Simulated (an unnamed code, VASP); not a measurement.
**Ni in VASP and in the unnamed code**

```
Ni
1.0
     2.25911    0.00000    0.00000
     0.00000    2.25911    0.00000
     0.00000    0.00000   23.80000
Ni
1
Direct
  0.50000 0.50000 0.29412
```

Alike in both runs: task single point; functional LDA; k mesh 12 × 12 × 1; occupations fermi-dirac, width 0.05 eV; collinear spin.

|  | VASP | unnamed code |
| --- | --- | --- |
| version | VASP 6.6.1 | unnamed code |
| potentials or method | VASP PAW LDA potentials, release 64 (Ni), cutoff 520 eV | all-electron LAPW, scalar-relativistic |

The unnamed code gave:

| Quantity | Value |
| --- | --- |
| gap on the k mesh at the Fermi level (eV) | none |
| net moment per atom (μB) | 0.85 |
| size of the moment on the site where the two differ most (μB) | 0.87 |

**Question.** Estimate VASP's values.

**Answer.** gap on the k mesh at the Fermi level (eV): none; net moment per atom (μB): 0.80; size of the moment on the site where the two differ most (μB): 0.81.

LDA's correlation is that of Perdew and Zunger in VASP and of Perdew and Wang (1992) in the unnamed code. Site moments also hang on the region over which each program counts them. A gap of «none» marks a metal or a gap that the smearing closes. The unnamed code ran all-electron here, and VASP with PAW potentials.

Cost of the runs:

|  | VASP | unnamed code |
| --- | --- | --- |
| wall time | not given | 26 s |
| run on | 1 core | 2 threads |
| processor | Intel Xeon Platinum 8488C (Sapphire Rapids) | AMD EPYC 7R43 (Zen 3) |
| launch command | `mpirun -np 1 vasp_std > vasp.out` | `dft run input.yaml --threads 2 --pin off --max-ram 8192MiB --backend cpu --events-out ev --progress --plain --runs-dir out` |

Each time is that of a single run on a host shared with other jobs, which can slow it. A run may also have computed things that aren't shown. The unnamed code was a development build. These times show the scale of the cost.
